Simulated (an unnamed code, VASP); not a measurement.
One calculation of KRe3, two programs

INCAR

```
SYSTEM = KRe3
PREC     = Accurate       ! precision mode
ENCUT    = 600            ! plane-wave cutoff, eV
EDIFF    = 1E-6           ! SCF threshold, eV
ISMEAR   = 0              ! smearing method
SIGMA    = 0.1            ! smearing width, eV
LREAL    = .FALSE.        ! projectors in reciprocal space
LASPH    = .TRUE.         ! aspherical terms in the spheres
NELM     = 80             ! most SCF steps
ALGO     = Normal         ! electronic algorithm
ISIF     = 3              ! what is computed and relaxed
LWAVE    = .FALSE.        ! write WAVECAR
LCHARG   = .FALSE.        ! write CHGCAR
GGA      = PE             ! functional
IBRION   = 2              ! ionic algorithm
NSW      = 90             ! ionic steps
EDIFFG   = -0.04          ! ionic threshold
```

Contents of KPOINTS:

```
Automatic mesh
0
G
  6 6 2
  0 0 0
```

Contents of POSCAR:

```
KRe3
1.0
    3.1233751004      0.0000000000      0.0000000000
    0.0000000000      3.1233751004      0.0000000000
    0.0000000000      0.0000000000      8.6836434467
K Re
1 3
Direct
    0.0000000000      0.0000000000      0.5000000000
    0.5000000000      0.5000000000      0.1601908717
    0.5000000000      0.5000000000      0.8398091283
    0.0000000000      0.0000000000      0.0000000000
```

Input for the unnamed code:

```yaml
crystal:
  lattice:
    - [3.1233751004, 0.0, 0.0]
    - [0.0, 3.1233751004, 0.0]
    - [0.0, 0.0, 8.6836434467]
  atoms:
    - { symbol: K, position: [0.0, 0.0, 0.5] }
    - { symbol: Re, position: [0.5, 0.5, 0.1601908717] }
    - { symbol: Re, position: [0.5, 0.5, 0.8398091283] }
    - { symbol: Re, position: [0.0, 0.0, 0.0] }
basis:
  ecutwfc: 420
kpoints:
  mp_grid: { grid: [6, 6, 2] }
hamiltonian:
  xc: pbe
scf:
  occupations: { method: gaussian, width: 0.1 }
  lower_state_search: "off"
output:
  forces: true
  stress: true
  eigenvalues: true
relax:
  adjacent_minimum: "off"
  f_tol: 0.04
  max_steps: 70
  cell: { stress_tol: 0.4 }
```

Alike in both runs: task relaxation of cell and atoms; functional PBE; k mesh 6 × 6 × 2; occupations gaussian, width 0.1 eV; no spin polarisation.

|  | VASP | unnamed code |
| --- | --- | --- |
| version | VASP 6.6.1 | unnamed code |
| potentials or method | VASP PAW PBE potentials, release 64 (K_sv, Re) | scalar-relativistic, plane waves, PAW |
| plane-wave cutoff (eV) | 600 | 420 |
| valence electrons in the cell | 30 | 54 |

```tsv
	VASP	unnamed code	unnamed code less VASP
gap on the k mesh at the Fermi level, each at its own relaxed structure (eV)	none	none	-
relaxed volume (Å³/atom)	21.09	21.07	-0.020
relaxed length of the cell vector where the two differ most in proportion (Å)	8.749	8.726	-0.0237
```

A gap of «none» marks a metal or a gap that the smearing closes. VASP's potentials hold 30 valence electrons a cell and the unnamed code's 54, so a difference there can come from the potentials and not from the codes.

The k mesh is coarse, so the values compare programs but aren't converged. Spin-orbit coupling is off throughout.

Time and hardware:

- unnamed code: 6.6 s of wall time on 1 thread of an Intel Xeon Platinum 8488C (Sapphire Rapids), started by `dft run input.yaml --threads 1 --pin off --max-ram 2560MiB --backend cpu --events-out ev --progress --plain --runs-dir out`.

Each time is that of a single run on a host shared with other jobs, which can slow it. The unnamed code's time covers its whole relaxation, of 4 steps. The unnamed code was a development build. These times show the scale of the cost.
